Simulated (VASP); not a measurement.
**K: elastic constants with PBEsol**

Crystal: K.

```
K
1.0
    -2.61250    2.61250    2.61250
     2.61250   -2.61250    2.61250
     2.61250    2.61250   -2.61250
K
1
Direct
  0.00000 0.00000 0.00000
```

| Item | Value |
| --- | --- |
| Program | VASP 6.6.1 |
| Task | elastic constants |
| Functional | PBEsol |
| Potentials or basis | VASP PAW PBE potentials, release 64 (K_sv) |
| Cutoff | 600 eV |
| k mesh | 16 × 16 × 16 |
| Occupations | fermi-dirac, width 0.05 eV |
| Spin | no spin polarisation |
| Dipole correction | no |
| Ions in elastic constants | relaxed |
| Further INCAR settings | ALGO = Normal; EDIFF = 1e-08; IBRION = 6; POTIM = 0.015; NSW = 1; ISIF = 3 |

| Item | Value |
| --- | --- |
| Elastic constants C11, C12, C44 | 4, 3, 3 GPa |
| Voigt bulk modulus | 4 GPa |

Elastic tensor in Voigt notation (GPa, in the Cartesian axes of the cell as first typed):
```
4 3 3 0 0 0
3 4 3 0 0 0
3 3 4 0 0 0
0 0 0 3 0 0
0 0 0 0 3 0
0 0 0 0 0 3
```

Clamped-ion elastic tensor (GPa):
```
4 3 3 0 0 0
3 4 3 0 0 0
3 3 4 0 0 0
0 0 0 3 0 0
0 0 0 0 3 0
0 0 0 0 0 3
```

Wall time 73 min on 1 thread of AMD EPYC 9755 128-Core Processor, on a shared host, peak memory 1.2 GiB.

Caveat: the PAW data sets were made with another functional, which shifts forces and pressure a little.
